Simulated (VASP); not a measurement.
# SrTiO3 (Pm-3m) in VASP: single point with LDA

Aim: the single point of SrTiO3 with LDA.

Everything below comes from runs of VASP 6.6.1. Logs are shortened: lines on timing, memory, paths and dates and some standing lists are left out, and cuts for length are marked.

## 1. The cell of the first run

Symmetry: Pm-3m, No. 221, cubic system. Conventional cell: a = 3.855 Å, b = 3.855 Å, c = 3.855 Å, α = 90.00°, β = 90.00°, γ = 90.00°. Sr (site symmetry m-3m) has 12 O at 2.73 Å and 8 Ti at 3.34 Å within 3.6 Å. Within 2.6 Å of Ti (site symmetry m-3m) lie 6 O at 1.93 Å. Within 2.6 Å of O (site symmetry 4/mmm) lie 2 Ti at 1.93 Å.

## 2. Single point, LDA

INCAR

```
PREC = Accurate ; ENCUT = 600
EDIFF = 1E-6 ; ISMEAR = 0
SIGMA = 0.02 ; LREAL = False
LASPH = True ; NELM = 120
ALGO = Normal ; ISIF = 2
LWAVE = False ; LCHARG = True
LELF = True ; LVHAR = True
NBANDS = 28 ; GGA_COMPAT = False
```

KPOINTS

```
Automatic mesh
0
Gamma
  8 8 8
```

POSCAR

```
SrTiO3
1.0
    3.8547969405      0.0000000000      0.0000000000
    0.0000000000      3.8547969405      0.0000000000
    0.0000000000      0.0000000000      3.8547969405
Sr Ti O
1 1 3
Direct
    0.0000000000      0.0000000000      0.0000000000
    0.5000000000      0.5000000000      0.5000000000
    0.5000000000      0.5000000000      0.0000000000
    0.0000000000      0.5000000000      0.5000000000
    0.5000000000      0.0000000000      0.5000000000
```

Potentials or basis: VASP PAW LDA potentials, release 64 (Sr_sv, Ti_sv, O).

The run is started by

```bash
cat potpaw_LDA.64/Sr_sv/POTCAR potpaw_LDA.64/Ti_sv/POTCAR potpaw_LDA.64/O/POTCAR > POTCAR
mpirun -np 1 vasp_std > vasp.out
```

OUTCAR:

```text
PREC = Accurate
   ENCUT = 600
   EDIFF = 1E-6
   ISMEAR = 0
   LREAL = False
   LASPH = True
   NELM = 120
   ISIF = 2

 ion  position               nearest neighbor table
   1  0.000  0.000  0.000-   3 2.73   4 2.73   5 2.73   4 2.73   5 2.73   3 2.73   4 2.73   4 2.73
                             3 2.73   5 2.73   5 2.73   3 2.73   2 3.34   2 3.34   2 3.34   2 3.34
   2  0.500  0.500  0.500-   3 1.93   4 1.93   5 1.93   3 1.93   5 1.93   4 1.93   1 3.34   1 3.34
                             1 3.34   1 3.34   1 3.34   1 3.34   1 3.34   1 3.34
   3  0.500  0.500  0.000-   2 1.93   2 1.93   1 2.73   1 2.73   1 2.73   1 2.73
   4  0.000  0.500  0.500-   2 1.93   2 1.93   1 2.73   1 2.73   1 2.73   1 2.73
   5  0.500  0.000  0.500-   2 1.93   2 1.93   1 2.73   1 2.73   1 2.73   1 2.73

  LATTYP: Found a simple cubic cell.
 ALAT       =     3.8547969405

  Lattice vectors:

 A1 = (   3.8547969405,   0.0000000000,   0.0000000000)
 A2 = (   0.0000000000,   3.8547969405,   0.0000000000)
 A3 = (   0.0000000000,   0.0000000000,   3.8547969405)

Analysis of symmetry for initial positions (statically):
=====================================================================
 Subroutine PRICEL returns:
 Original cell was already a primitive cell.

 Routine SETGRP: Setting up the symmetry group for a
 simple cubic supercell.

 Subroutine GETGRP returns: Found 48 space group operations
 (whereof 48 operations were pure point group operations)
 out of a pool of 48 trial point group operations.

The static configuration has the point symmetry O_h .

Analysis of symmetry for dynamics (positions and initial velocities):
=====================================================================
 Subroutine PRICEL returns:
 Original cell was already a primitive cell.

 Routine SETGRP: Setting up the symmetry group for a
 simple cubic supercell.

 Subroutine GETGRP returns: Found 48 space group operations
 (whereof 48 operations were pure point group operations)
 out of a pool of 48 trial point group operations.

The dynamic configuration has the point symmetry O_h .

 Subroutine INISYM returns: Found 48 space group operations
 (whereof 48 operations are pure point group operations),
 and found     1 'primitive' translations

----------------------------------------------------------------------------------------

                                     Primitive cell

  volume of cell :      57.2802

  direct lattice vectors                    reciprocal lattice vectors
     3.854796940  0.000000000  0.000000000     0.259417037  0.000000000  0.000000000
     0.000000000  3.854796940  0.000000000     0.000000000  0.259417037  0.000000000
     0.000000000  0.000000000  3.854796940     0.000000000  0.000000000  0.259417037

  length of vectors
     3.854796940  3.854796940  3.854796940     0.259417037  0.259417037  0.259417037

  position of ions in fractional coordinates (direct lattice)
     0.000000000  0.000000000  0.000000000
     0.500000000  0.500000000  0.500000000
     0.500000000  0.500000000  0.000000000
     0.000000000  0.500000000  0.500000000
     0.500000000  0.000000000  0.500000000

  ion indices of the primitive-cell ions
   primitive index   ion index
                 1           1
                 2           2
                 3           3
                 4           4
                 5           5

----------------------------------------------------------------------------------------

 KPOINTS: Automatic mesh

Automatic generation of k-mesh.
 Grid dimensions read from file:
 generate k-points for:    8    8    8

 Generating k-lattice:

  Cartesian coordinates                     Fractional coordinates (reciprocal lattice)
     0.032427130  0.000000000  0.000000000     0.125000000  0.000000000  0.000000000
     0.000000000  0.032427130  0.000000000     0.000000000  0.125000000  0.000000000
     0.000000000  0.000000000  0.032427130     0.000000000  0.000000000  0.125000000

  Length of vectors
     0.032427130  0.032427130  0.032427130

  Shift w.r.t. Gamma in fractional coordinates (k-lattice)
     0.000000000  0.000000000  0.000000000

 Subroutine IBZKPT returns following result:
 ===========================================

 Found     35 irreducible k-points:

 Following reciprocal coordinates:
            Coordinates               Weight
  0.000000  0.000000  0.000000      1.000000
  0.125000  0.000000  0.000000      6.000000
  0.250000  0.000000  0.000000      6.000000
  0.375000  0.000000  0.000000      6.000000
  0.500000  0.000000  0.000000      3.000000
  0.125000  0.125000  0.000000     12.000000
[... 16 lines left out ...]
  0.375000  0.375000  0.125000     24.000000
  0.500000  0.375000  0.125000     24.000000
 [... further k-points ...]
   k-points           NKPTS =     35   k-points in BZ     NKDIM =     35   number of bands    NBANDS=     28
   number of dos      NEDOS =    301   number of ions     NIONS =      5
   total plane-waves  NPLWV =  32768
   dimension x,y,z NGX =    32 NGY =   32 NGZ =   32
   dimension x,y,z NGXF=    64 NGYF=   64 NGZF=   64
   ions per type =               1   1   3
   NGX,Y,Z   is equivalent  to a cutoff of  13.80, 13.80, 13.80 a.u.
   NGXF,Y,Z  is equivalent  to a cutoff of  27.60, 27.60, 27.60 a.u.
 SYSTEM =  unknown system
   PREC   = accura    normal or accurate (medium, high low for compatibility)
   ISTART =      0    job   : 0-new  1-cont  2-samecut
   ICHARG =      2    charge: 1-file 2-atom 10-const
   ISPIN  =      1    spin polarized calculation?
   LNONCOLLINEAR =      F non collinear calculations
   LSORBIT =      F    spin-orbit coupling
   LASPH  =      T    aspherical Exc in radial PAW
   ENCUT  =  600.0 eV  44.10 Ry    6.64 a.u.   7.70  7.70  7.70*2*pi/ulx,y,z
   NELM   =    120;   NELMIN=  2; NELMDL= -5     # of ELM steps
   EDIFF  = 0.1E-05   stopping-criterion for ELM
   LREAL  =      F    real-space projection
   EDIFFG = 0.1E-04   stopping-criterion for IOM
   NSW    =      0    number of steps for IOM
   IBRION =     -1    ionic relax: 0-MD 1-quasi-New 2-CG
   NFREE  =      0    steps in history (QN), initial steepest desc. (CG)
   ISIF   =      2    stress and relaxation
   ISYM   =      2    0-nonsym 1-usesym 2-fastsym
   POTIM  = 0.5000    time-step for ionic-motion
   TEBEG  =    0.0;   TEEND  =   0.0 temperature during run
   PSTRESS=    0.0 pullay stress
   NELECT =      40.0000    total number of electrons
   NUPDOWN=      -1.0000    fix difference up-down
   EMIN   =  10.00;   EMAX   =-10.00  energy-range for DOS
   EFERMI =   0.00;   METHOD = LEGACY
   ISMEAR =     0;   SIGMA  =   0.02  broadening in eV -4-tet -1-fermi 0-gaus
   EFERMI_NEDOS =   21; number of points for ismear=-14 and -15
   IALGO  =     38    algorithm
   IMIX   =      4    mixing-type and parameters
     AMIX     =   0.40;   BMIX     =  1.00
     AMIX_MAG =   1.60;   BMIX_MAG =  1.00
  volume/ion in A,a.u.               =      11.46        77.31
  Fermi-wavevector in a.u.,A,eV,Ry     =   1.452424  2.744683 28.701960  2.109535
  Thomas-Fermi vector in A             =   2.569807
   LORBIT       =      0    0 simple, 1 ext, 2 COOP (PROOUT), +10 PAW based schemes
   GGA     = CA    functional components
   LHFCALC =     F    Hartree Fock is set to
   AEXX    =    0.0000 exact exchange contribution
   IVDW    =     0    specifies the selected vdW correction
   LEPSILON=     F    determine dielectric tensor
   LRPA    =     F    only Hartree local field effects (RPA)
 non-spin polarized calculation
 Gauss-broadening in eV      SIGMA  =   0.02
  energy-cutoff  :      600.00
  volume of cell :       57.28
 maximum number of plane-waves:      1936
 NGX is ok and might be reduce to    32
   NGX = 15   NGY = 15   NGZ = 15

 number of electron      39.9999998 magnetization

 Free energy of the ion-electron system (eV)
  ---------------------------------------------------
  ext. energy  EPLUGINS =         0.00000000
  ---------------------------------------------------
  free energy    TOTEN  =       -44.18352810 eV

  energy without entropy =      -44.18352810  energy(sigma->0) =      -44.18352810

 E-fermi :   4.3579     XC(G=0): -11.9985

 val. band max:        4.2045545630   @ k =   0.5000   0.5000   0.5000
 cond. band min:       6.0207563659   @ k =   0.0000   0.0000   0.0000
 fundamental gap:      1.8162018029
 Fermi energy:         4.3578685207

 k-point     1 :       0.0000    0.0000    0.0000
  band No.  band energies     occupation
      1     -51.3642      2.00000
      2     -28.1762      2.00000
      3     -28.0448      2.00000
      4     -28.0448      2.00000
      5     -28.0448      2.00000
      6     -13.0684      2.00000
[... 20 lines left out ...]
     27       9.4728      0.00000
     28      10.5484      0.00000

 k-point     2 :       0.1250    0.0000    0.0000
  band No.  band energies     occupation
      1     -51.3639      2.00000
      2     -28.1935      2.00000
      3     -28.0443      2.00000
      4     -28.0443      2.00000
      5     -28.0359      2.00000
      6     -13.0824      2.00000
[... 20 lines left out ...]
     27       9.7631      0.00000
     28      10.9298      0.00000

 k-point     3 :       0.2500    0.0000    0.0000
  band No.  band energies     occupation
      1     -51.3632      2.00000
      2     -28.2312      2.00000
      3     -28.0429      2.00000
      4     -28.0429      2.00000
      5     -28.0181      2.00000
      6     -13.1758      2.00000
[... 20 lines left out ...]
     27      10.5048      0.00000
     28      11.9568      0.00000

 k-point     4 :       0.3750    0.0000    0.0000
  band No.  band energies     occupation
      1     -51.3625      2.00000
      2     -28.2660      2.00000
      3     -28.0415      2.00000
      4     -28.0415      2.00000
      5     -28.0029      2.00000
      6     -13.3111      2.00000
[... 578 lines left out ...]
     27      12.4199      0.00000
     28      12.7679      0.00000

 k-point    23 :       0.3750    0.3750    0.1250
  band No.  band energies     occupation
      1     -51.3605      2.00000
      2     -28.1867      2.00000
      3     -28.1169      2.00000
      4     -28.0587      2.00000
      5     -28.0474      2.00000
      6     -12.6558      2.00000
[... 20 lines left out ...]
     27      12.5214      0.00000
     28      12.9727      0.00000

 k-point    24 :       0.5000    0.3750    0.1250
  band No.  band energies     occupation
      1     -51.3602      2.00000
      2     -28.1756      2.00000
      3     -28.1164      2.00000
      4     -28.0750      2.00000
      5     -28.0508      2.00000
      6     -12.5591      2.00000
[... 20 lines left out ...]
     27      12.7521      0.00000
     28      13.0931      0.00000

 [... further k-points ...]

------------------------ aborting loop because EDIFF is reached ----------------------------------------

  FORCE on cell =-STRESS in cart. coord.  units (eV):
  Direction    XX          YY          ZZ          XY          YZ          ZX
  --------------------------------------------------------------------------------------
  -------------------------------------------------------------------------------------
  Total        0.2810670      0.2810670      0.2810670     -0.0000000      0.0000000     -0.0000000
  in kB        7.8616895      7.8616895      7.8616895     -0.0000000      0.0000000     -0.0000000
  external PRESSURE =       7.8616895 kB  Pullay stress =       0.0000000 kB

 VOLUME and BASIS-vectors are now :
 -----------------------------------------------------------------------------
  energy-cutoff  :      600.00
  volume of cell :       57.28
      direct lattice vectors                 reciprocal lattice vectors
     3.854796940  0.000000000  0.000000000     0.259417037  0.000000000  0.000000000
     0.000000000  3.854796940  0.000000000     0.000000000  0.259417037  0.000000000
     0.000000000  0.000000000  3.854796940     0.000000000  0.000000000  0.259417037

 POSITION                                       TOTAL-FORCE (eV/Angst)
 -----------------------------------------------------------------------------------
      0.00000      0.00000      0.00000         0.000000      0.000000      0.000000
      1.92740      1.92740      1.92740         0.000000      0.000000      0.000000
      1.92740      1.92740      0.00000         0.000000      0.000000      0.000000
      0.00000      1.92740      1.92740         0.000000      0.000000      0.000000
      1.92740      0.00000      1.92740         0.000000      0.000000      0.000000
 -----------------------------------------------------------------------------------
    total drift:                                0.000000     -0.000000     -0.000000

  FREE ENERGIE OF THE ION-ELECTRON SYSTEM (eV)
  ---------------------------------------------------
  free  energy   TOTEN  =       -44.1835280994 eV

  energy  without entropy=      -44.1835280994  energy(sigma->0) =      -44.18352810
```

It took 54 s on 1 thread of Intel Xeon 8481C, shared host; peak memory 0.2 GiB.

Results:

| Property | Result |
| --- | --- |
| Free energy | -44.1835 eV |
| Pressure | 0.8 GPa |
| Band gap on the k mesh | 1.82 eV (least direct gap 2.15 eV) |

A k mesh can miss the band edges.
